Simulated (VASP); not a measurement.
# Si7Ge (P1) in VASP: notebook

Runs on Si7Ge. Level: PBEsol. Tasks: single point, relaxation of volume and atoms at fixed shape.

All numbers are computed with VASP 6.6.1; they aren't measurements. Logs are shortened: lines on timing, memory, paths and dates and some standing lists are left out, and cuts for length are marked.

## Step 1: The cell of the first run

The typed cell holds 64 atoms: a = 10.919 Å, b = 10.919 Å, c = 10.919 Å, α = 90.00°, β = 90.00°, γ = 90.00°.

## Step 2: Single point, PBEsol

Input file INCAR:

```
ALGO = Normal
EDIFF = 1E-6
ENCUT = 550
GGA = PS
GGA_COMPAT = F
ISIF = 2
ISMEAR = -1
ISYM = -1
LASPH = T
LCHARG = T
LELF = T
LREAL = Auto
LVHAR = T
LWAVE = F
NBANDS = 206
NELM = 120
PREC = Accurate
SIGMA = 0.05
```

Input file KPOINTS:

```
explicit points
1
Reciprocal
  0.25000000   0.25000000   0.25000000 1
```

Input file POSCAR:

```
Si7Ge
1.0
   10.9192042647      0.0000000000      0.0000000000
    0.0000000000     10.9192042647      0.0000000000
    0.0000000000      0.0000000000     10.9192042647
Si Ge
56 8
Direct
    0.0024110000      0.0013420000      0.9977000000
    0.0006880000      0.9991090000      0.5001930000
    0.0000860000      0.5001340000      0.9996790000
    0.0012120000      0.5008190000      0.5008170000
    0.4957370000      0.9992250000      0.4998190000
    0.4994480000      0.5001990000      0.4994780000
    0.1273130000      0.1234560000      0.1231330000
    0.1248730000      0.1251510000      0.6249310000
    0.1253290000      0.6243010000      0.1253920000
    0.1250880000      0.6258810000      0.6254700000
    0.6268500000      0.1286380000      0.1273490000
    0.6261830000      0.6261370000      0.1268360000
    0.6252200000      0.6236630000      0.6247670000
    0.2493060000      0.2506150000      0.9998300000
    0.2503140000      0.2501710000      0.5007900000
    0.2485740000      0.7498810000      0.9994890000
    0.2493950000      0.7497580000      0.4999010000
    0.7506040000      0.2502100000      0.9994160000
    0.7506370000      0.7462140000      0.0001970000
    0.7516510000      0.7484720000      0.5019080000
    0.3732800000      0.3733350000      0.1266110000
    0.3748960000      0.3760420000      0.6251970000
    0.3725270000      0.8731250000      0.1265020000
    0.3732950000      0.8748190000      0.6246810000
    0.8736690000      0.3771160000      0.1235390000
    0.8780640000      0.3776920000      0.6271560000
    0.8766480000      0.8746540000      0.6252320000
    0.2495750000      0.9993080000      0.2503400000
    0.2495650000      0.0000530000      0.7494980000
    0.2501900000      0.4998780000      0.2505080000
    0.2488890000      0.4999860000      0.7495150000
    0.7503170000      0.0029280000      0.2503480000
    0.7539710000      0.9996570000      0.7503730000
    0.7500600000      0.5012160000      0.2501850000
    0.7505470000      0.4999450000      0.7501180000
    0.3740150000      0.1253240000      0.3750440000
    0.3722700000      0.1273950000      0.8740240000
    0.3745450000      0.6249830000      0.3755890000
    0.3727730000      0.6262090000      0.8732690000
    0.8762090000      0.1227690000      0.3755040000
    0.8764580000      0.1260300000      0.8752100000
    0.8760030000      0.6244480000      0.3761610000
    0.8757930000      0.6244040000      0.8750620000
    0.0008990000      0.2504900000      0.7502430000
    0.0018670000      0.7483750000      0.2518990000
    0.0001590000      0.7498420000      0.7503960000
    0.4992770000      0.2503370000      0.2508500000
    0.4976320000      0.2520700000      0.7516970000
    0.4976030000      0.7477540000      0.2486310000
    0.4974790000      0.7478400000      0.7464530000
    0.1271290000      0.3770260000      0.3774210000
    0.1251090000      0.3755020000      0.8754930000
    0.1253950000      0.8748490000      0.3756150000
    0.1253740000      0.8752420000      0.8742150000
    0.6233990000      0.3775640000      0.3730730000
    0.6267080000      0.3735560000      0.8734770000
    0.4985540000      0.0021900000      0.0021630000
    0.4999530000      0.4996420000      0.9997740000
    0.6229020000      0.1236710000      0.6267970000
    0.7515010000      0.2527000000      0.4991810000
    0.8761990000      0.8753860000      0.1246760000
    0.0011490000      0.2502520000      0.2494380000
    0.6241810000      0.8744860000      0.3749240000
    0.6260110000      0.8722050000      0.8732290000
```

Potentials or basis: VASP PAW PBE potentials, release 64 (Si, Ge_d).

Launch:

```sh
cat potpaw_PBE.64/Si/POTCAR potpaw_PBE.64/Ge_d/POTCAR > POTCAR
mpirun -np 1 vasp_std > vasp.out
```

OUTCAR:

```text
EDIFF = 1E-6
   ENCUT = 550
   GGA = PS
   ISIF = 2
   ISMEAR = -1
   ISYM = -1
   LASPH = T
   LREAL = Auto
   NELM = 120
   PREC = Accurate

 ion  position               nearest neighbor table
   1  0.002  0.001  0.998-   7 2.35  54 2.35  41 2.35  61 2.39
   2  0.001  0.999  0.500-  40 2.35  27 2.35  53 2.35   8 2.36
   3  0.000  0.500  1.000-  43 2.35  25 2.35  52 2.36   9 2.36
   4  0.001  0.501  0.501-  26 2.35  51 2.35  42 2.35  10 2.36
   5  0.496  0.999  0.500-  24 2.34  36 2.35  63 2.38  59 2.39
   6  0.499  0.500  0.499-  55 2.35  38 2.36  22 2.36  13 2.36
[... 56 lines left out ...]
  63  0.624  0.874  0.375-   5 2.38  32 2.39  49 2.39  20 2.40
  64  0.626  0.872  0.873-  19 2.38  33 2.39  50 2.39  57 2.44

IMPORTANT INFORMATION: All symmetrisations will be switched off!
NOSYMM: (Re-)initialisation of all symmetry stuff for point group C_1.

----------------------------------------------------------------------------------------

                                     Primitive cell

  volume of cell :    1301.8860

  direct lattice vectors                    reciprocal lattice vectors
    10.919204265  0.000000000  0.000000000     0.091581765  0.000000000  0.000000000
     0.000000000 10.919204265  0.000000000     0.000000000  0.091581765  0.000000000
     0.000000000  0.000000000 10.919204265     0.000000000  0.000000000  0.091581765

  length of vectors
    10.919204265 10.919204265 10.919204265     0.091581765  0.091581765  0.091581765

  position of ions in fractional coordinates (direct lattice)
     0.002411000  0.001342000  0.997700000
     0.000688000  0.999109000  0.500193000
     0.000086000  0.500134000  0.999679000
     0.001212000  0.500819000  0.500817000
     0.495737000  0.999225000  0.499819000
     0.499448000  0.500199000  0.499478000
[... 56 lines left out ...]
     0.624181000  0.874486000  0.374924000
     0.626011000  0.872205000  0.873229000

  ion indices of the primitive-cell ions
   primitive index   ion index
                 1           1
                 2           2
                 3           3
                 4           4
                 5           5
                 6           6
[... 56 lines left out ...]
                63          63
                64          64

----------------------------------------------------------------------------------------

 KPOINTS: explicit points

Read explicit list of k-points.

 Found      1 k-points:

 Following reciprocal coordinates:
            Coordinates               Weight
  0.250000  0.250000  0.250000      1.000000
   k-points           NKPTS =      1   k-points in BZ     NKDIM =      1   number of bands    NBANDS=    206
   number of dos      NEDOS =    301   number of ions     NIONS =     64
   total plane-waves  NPLWV = 592704
   dimension x,y,z NGX =    84 NGY =   84 NGZ =   84
   dimension x,y,z NGXF=   168 NGYF=  168 NGZF=  168
   ions per type =              56   8
   NGX,Y,Z   is equivalent  to a cutoff of  12.79, 12.79, 12.79 a.u.
   NGXF,Y,Z  is equivalent  to a cutoff of  25.58, 25.58, 25.58 a.u.
 SYSTEM =  unknown system
   PREC   = accura    normal or accurate (medium, high low for compatibility)
   ISTART =      0    job   : 0-new  1-cont  2-samecut
   ICHARG =      2    charge: 1-file 2-atom 10-const
   ISPIN  =      1    spin polarized calculation?
   LNONCOLLINEAR =      F non collinear calculations
   LSORBIT =      F    spin-orbit coupling
   LASPH  =      T    aspherical Exc in radial PAW
   ENCUT  =  550.0 eV  40.42 Ry    6.36 a.u.  20.88 20.88 20.88*2*pi/ulx,y,z
   NELM   =    120;   NELMIN=  2; NELMDL= -5     # of ELM steps
   EDIFF  = 0.1E-05   stopping-criterion for ELM
   LREAL  =      T    real-space projection
   EDIFFG = 0.1E-04   stopping-criterion for IOM
   NSW    =      0    number of steps for IOM
   IBRION =     -1    ionic relax: 0-MD 1-quasi-New 2-CG
   NFREE  =      0    steps in history (QN), initial steepest desc. (CG)
   ISIF   =      2    stress and relaxation
   ISYM   =     -1    0-nonsym 1-usesym 2-fastsym
[... 1 lines left out ...]
   TEBEG  =    0.0;   TEEND  =   0.0 temperature during run
   PSTRESS=    0.0 pullay stress
   NELECT =     336.0000    total number of electrons
   NUPDOWN=      -1.0000    fix difference up-down
   EMIN   =  10.00;   EMAX   =-10.00  energy-range for DOS
   EFERMI =   0.00;   METHOD = LEGACY
   ISMEAR =    -1;   SIGMA  =   0.05  broadening in eV -4-tet -1-fermi 0-gaus
   EFERMI_NEDOS =   21; number of points for ismear=-14 and -15
   IALGO  =     38    algorithm
   IMIX   =      4    mixing-type and parameters
     AMIX     =   0.40;   BMIX     =  1.00
     AMIX_MAG =   1.60;   BMIX_MAG =  1.00
  volume/ion in A,a.u.               =      20.34       137.27
  Fermi-wavevector in a.u.,A,eV,Ry     =   1.042310  1.969680 14.781509  1.086410
  Thomas-Fermi vector in A             =   2.176970
   LORBIT       =      0    0 simple, 1 ext, 2 COOP (PROOUT), +10 PAW based schemes
   GGA     = PS    functional components
   LHFCALC =     F    Hartree Fock is set to
   AEXX    =    0.0000 exact exchange contribution
   IVDW    =     0    specifies the selected vdW correction
   LEPSILON=     F    determine dielectric tensor
   LRPA    =     F    only Hartree local field effects (RPA)
 non-spin polarized calculation
  energy-cutoff  :      550.00
  volume of cell :     1301.89
 maximum number of plane-waves:     38142
 NGX is ok and might be reduce to    84

 number of electron     336.0000040 magnetization

 Free energy of the ion-electron system (eV)
  ---------------------------------------------------
  ext. energy  EPLUGINS =         0.00000000
  ---------------------------------------------------
  free energy    TOTEN  =      -360.97376803 eV

  energy without entropy =     -360.97362014  energy(sigma->0) =     -360.97369408

 E-fermi :   5.8795     XC(G=0):  -9.6365

 val. band max:        5.3655130230   @ k =   0.2500   0.2500   0.2500
 cond. band min:       6.3917749318   @ k =   0.2500   0.2500   0.2500
 fundamental gap:      1.0262619088
 Fermi energy:         5.8795072502

 k-point     1 :       0.2500    0.2500    0.2500
  band No.  band energies     occupation
      1     -18.6151      2.00000
      2     -18.6028      2.00000
      3     -18.5364      2.00000
      4     -18.5209      2.00000
      5     -18.5205      2.00000
      6     -18.5050      2.00000
[... 172 lines left out ...]
    179       7.5035      0.00000
    180       7.5204      0.00000
 [bands above 180 left out]

------------------------ aborting loop because EDIFF is reached ----------------------------------------

  FORCE on cell =-STRESS in cart. coord.  units (eV):
  Direction    XX          YY          ZZ          XY          YZ          ZX
  --------------------------------------------------------------------------------------
  -------------------------------------------------------------------------------------
  Total        0.5502495      0.5809833      0.5726494     -9.2327498     -9.1998940     -9.2161517
  in kB        0.6771693      0.7149921      0.7047359    -11.3623635    -11.3219292    -11.3419369
  external PRESSURE =       0.6989658 kB  Pullay stress =       0.0000000 kB

 VOLUME and BASIS-vectors are now :
 -----------------------------------------------------------------------------
  energy-cutoff  :      550.00
  volume of cell :     1301.89
      direct lattice vectors                 reciprocal lattice vectors
    10.919204265  0.000000000  0.000000000     0.091581765  0.000000000  0.000000000
     0.000000000 10.919204265  0.000000000     0.000000000  0.091581765  0.000000000
     0.000000000  0.000000000 10.919204265     0.000000000  0.000000000  0.091581765

 POSITION                                       TOTAL-FORCE (eV/Angst)
 -----------------------------------------------------------------------------------
      0.02633      0.01465     10.89409        -0.005319      0.000849      0.005835
      0.00751     10.90948      5.46171         0.001429     -0.016599      0.002462
      0.00094      5.46107     10.91570         0.004818      0.008312      0.005079
      0.01323      5.46854      5.46852        -0.004636      0.003441     -0.001834
      5.41305     10.91074      5.45763         0.001730      0.007853     -0.006714
      5.45357      5.46178      5.45390         0.006703      0.001802      0.010548
[... 56 lines left out ...]
      6.81556      9.54869      4.09387         0.006770     -0.004235      0.011533
      6.83554      9.52378      9.53497         0.000323     -0.010995     -0.006439
 -----------------------------------------------------------------------------------
    total drift:                                0.002883     -0.015005      0.002826

  FREE ENERGIE OF THE ION-ELECTRON SYSTEM (eV)
  ---------------------------------------------------
  free  energy   TOTEN  =      -360.9737680326 eV

  energy  without entropy=     -360.9736201356  energy(sigma->0) =     -360.97369408
```

Wall time 5.9 min (1 thread of Intel Xeon 6975P-C (Granite Rapids), shared host); peak memory 1.1 GiB.

Results:

```yaml
Free_energy: -360.9738 eV
Pressure: 0.1 GPa
Largest_force: 0.023 eV/Å
Band_gap_on_the_k_mesh: 1.03 eV
```

Forces in eV/Å, atoms in the order of the input:
```
Si  -0.005  0.001  0.006
Si   0.001 -0.017  0.002
Si   0.005  0.008  0.005
Si  -0.005  0.003 -0.002
Si   0.002  0.008 -0.007
Si   0.007  0.002  0.011
Si  -0.004  0.003  0.008
Si   0.007  0.010  0.001
Si   0.002 -0.002 -0.006
Si   0.004 -0.003  0.000
Si   0.007  0.005 -0.015
Si   0.001 -0.013  0.008
Si   0.001  0.005 -0.003
Si  -0.008 -0.004 -0.010
Si  -0.010  0.000 -0.013
Si   0.008  0.007  0.001
Si   0.000  0.008  0.007
Si   0.006  0.004  0.006
Si   0.006  0.015 -0.001
Si  -0.007  0.005 -0.009
Si   0.006  0.006 -0.009
Si   0.001  0.008  0.009
Si  -0.007 -0.004 -0.005
Si  -0.005 -0.011 -0.005
Si  -0.010 -0.006  0.001
Si  -0.003 -0.004  0.000
Si   0.004  0.003 -0.002
Si  -0.009 -0.013  0.006
Si  -0.008 -0.003  0.001
Si  -0.011 -0.002  0.003
Si   0.006  0.003 -0.001
Si  -0.005 -0.011  0.003
Si   0.009 -0.001  0.005
Si  -0.005 -0.005 -0.014
Si  -0.006 -0.004 -0.004
Si   0.002  0.003  0.002
Si   0.006  0.002  0.002
Si  -0.001 -0.006 -0.005
Si   0.003 -0.008 -0.001
Si   0.001  0.004 -0.005
Si   0.000 -0.002 -0.003
Si   0.005 -0.002  0.003
Si   0.010 -0.006 -0.001
Si  -0.004 -0.001  0.001
Si  -0.005  0.002  0.003
Si   0.003  0.003 -0.007
Si  -0.003  0.000  0.012
Si   0.003  0.001 -0.009
Si   0.005  0.003  0.000
Si  -0.006  0.001  0.010
Si  -0.001 -0.008  0.001
Si  -0.002  0.004  0.000
Si   0.005  0.013  0.003
Si   0.002 -0.003  0.004
Si  -0.004 -0.003 -0.001
Si  -0.001 -0.002  0.001
Ge   0.003 -0.003  0.003
Ge  -0.006  0.020  0.010
Ge  -0.014 -0.005  0.004
Ge   0.012  0.007 -0.005
Ge   0.000 -0.009 -0.009
Ge   0.005  0.010  0.003
Ge   0.007 -0.004  0.012
Ge   0.000 -0.011 -0.006
```

Stress tensor (GPa, compression positive):
```
 0.07 -1.14 -1.13
-1.14  0.07 -1.13
-1.13 -1.13  0.07
```

Caveat: the PAW data sets were made with another functional, which shifts forces and pressure a little; a shifted mesh leaves out Γ, where band edges can lie.

(Continued in part 2 of 2.)
